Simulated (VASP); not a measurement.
Wanted: the native input for a VASP 6.6.1 run.

- Task: single point
- Functional: PBE
- Potentials or basis: VASP PAW PBE potentials, release 64 (Be, S)
- Cutoff: 520 eV
- k mesh: 10 × 10 × 10
- Occupations: fermi-dirac, width 0.02 eV
- Spin: no spin polarisation
- Dipole correction: no
- Further INCAR settings: ALGO = Normal; EDIFF = 1e-06; NBANDS = 11

The structure of BeS lies in POSCAR:

```
BeS
1.0
    0.0446385430      2.4302586488      2.4302586488
    2.4302586488      0.0446385430      2.4302586488
    2.4302586488      2.4302586488      0.0446385430
Be S
1 1
Direct
    0.0009896310      0.0009896310      0.0009896310
    0.2490103690      0.2490103690      0.2490103690
```

This cell differs from its parent crystal: epitaxial 111 strain -2.0%.

The input as run:

INCAR

```
ALGO     = Normal         # electronic algorithm
EDIFF    = 1E-6           # SCF threshold, eV
ENCUT    = 520            # plane-wave cutoff, eV
GGA      = PE             # functional
ISIF     = 2              # what is computed and relaxed
ISMEAR   = -1             # smearing method
LASPH    = True           # aspherical terms in the spheres
LCHARG   = True           # write CHGCAR
LELF     = True           # ELF
LREAL    = False          # projectors in reciprocal space
LVHAR    = True         
LWAVE    = False          # write WAVECAR
NBANDS   = 11             # bands
NELM     = 100            # most SCF steps
PREC     = Accurate       # precision mode
SIGMA    = 0.02           # smearing width, eV
```

KPOINTS

```
k-points
0
Gamma
  10 10 10
```

Potentials or basis: VASP PAW PBE potentials, release 64 (Be, S).

Launch:

```bash
$ cat potpaw_PBE.64/Be/POTCAR potpaw_PBE.64/S/POTCAR > POTCAR
$ mpirun -np 1 vasp_std > vasp.out
```

Results of the run:

The pressure is 3.8 GPa, the largest force is 0.007 eV/Å and the band gap on the k mesh is 2.97 eV, indirect (least direct gap 5.23 eV).

Caveat: the cell differs from its parent crystal (epitaxial 111 strain -2.0%).

Wall time 36 s on 1 thread of Intel Xeon 6975P-C, on a shared host, peak memory 0.17 GiB.
